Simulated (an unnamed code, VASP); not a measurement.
## One calculation of Gd, two programs

The input INCAR:

```
ALGO = Normal
EDIFF = 1E-6
ENCUT = 520
GGA = PE
GGA_COMPAT = False
ISIF = 2
ISMEAR = -1
LASPH = True
LCHARG = False
LMAXMIX = 6
LNONCOLLINEAR = True
LORBIT = 11
LORBMOM = True
LREAL = False
LSORBIT = True
LWAVE = False
MAGMOM = 4.041 4.041 4.041 4.041 4.041 4.041
NBANDS = 48
NELM = 150
PREC = Accurate
SIGMA = 0.05
```

File KPOINTS:

```
k-points
0
Gamma
  6 6 4
```

Contents of POSCAR:

```
Gd
1.0
    3.6360000000      0.0000000000      0.0000000000
   -1.8180000000      3.1488683682      0.0000000000
    0.0000000000      0.0000000000      5.7826000000
Gd
2
Direct
    0.6666666667      0.3333333333      0.7500000000
    0.3333333333      0.6666666667      0.2500000000
```

File input.yaml:

```yaml
crystal:
  lattice:
    - [3.636, 0.0, 0.0]
    - [-1.818, 3.1488683682, 0.0]
    - [0.0, 0.0, 5.7826]
  atoms:
    - { symbol: Gd, position: [0.6666666667, 0.3333333333, 0.75], spin: 6.999, spin_axis: [0.57735, 0.57735, 0.57735] }
    - { symbol: Gd, position: [0.3333333333, 0.6666666667, 0.25], spin: 6.999, spin_axis: [0.57735, 0.57735, 0.57735] }
kpoints:
  mp_grid: { grid: [6, 6, 4] }
  band_path:
    path:
      - [0.0, 0.0, 0.0]
      - [0.5, 0.0, 0.0]
      - [0.3333333333, 0.3333333333, 0.0]
      - [0.0, 0.0, 0.0]
      - [0.0, 0.0, 0.5]
      - [0.5, 0.0, 0.5]
      - [0.3333333333, 0.3333333333, 0.5]
      - [0.0, 0.0, 0.5]
    npoints: 8
scf:
  occupations: { method: fermi_dirac, width: 0.05 }
hamiltonian:
  xc: pbe
  pseudopotentials: { kind: all_electron, lapw: { basis_error: 0.001 } }
magnetization:
  noncollinear: true
  spin_orbit: true
output:
  forces: true
  stress: true
  eigenvalues: true
```

Alike in both runs: functional PBE; k mesh 6 × 6 × 4; occupations fermi-dirac, width 0.05 eV; non-collinear spin, spin-orbit coupling.

```csv
,VASP,unnamed code
version,VASP 6.6.1,unnamed code
potentials or method,"VASP PAW PBE potentials, release 64 (Gd), cutoff 520 eV","all-electron LAPW, relativistic spinors"
task,single point,band structure
```

|  | VASP | unnamed code | unnamed code less VASP |
| --- | --- | --- | --- |
| pressure (GPa) | 0.5 | 0.5 | -0.03 |
| traceless stress, the component that is largest in VASP (GPa) | 0.26 | 0.27 | +0.001 |
| net moment per atom (μB) | 7.64 | 7.64 | +0.002 |

The unnamed code ran all-electron here, and VASP with PAW potentials.

Noted on the unnamed code's run: the k mesh is thin for a metal, which can move the energy by tens of meV per atom; the magnetic state may not be the lowest; the open f shell may have settled in a state that isn't the lowest.

Time and hardware:

- unnamed code: 7.2 min of wall time on 2 threads of an Arm Neoverse V1, started by `dft run input.yaml --threads 2 --pin off --max-ram 6144MiB --backend cpu --events-out ev --progress --plain --runs-dir out`.

Each run was timed once on a shared host, so it is rough. A run may also have computed things that aren't shown. The unnamed code was a development build. These times show the scale of the cost.
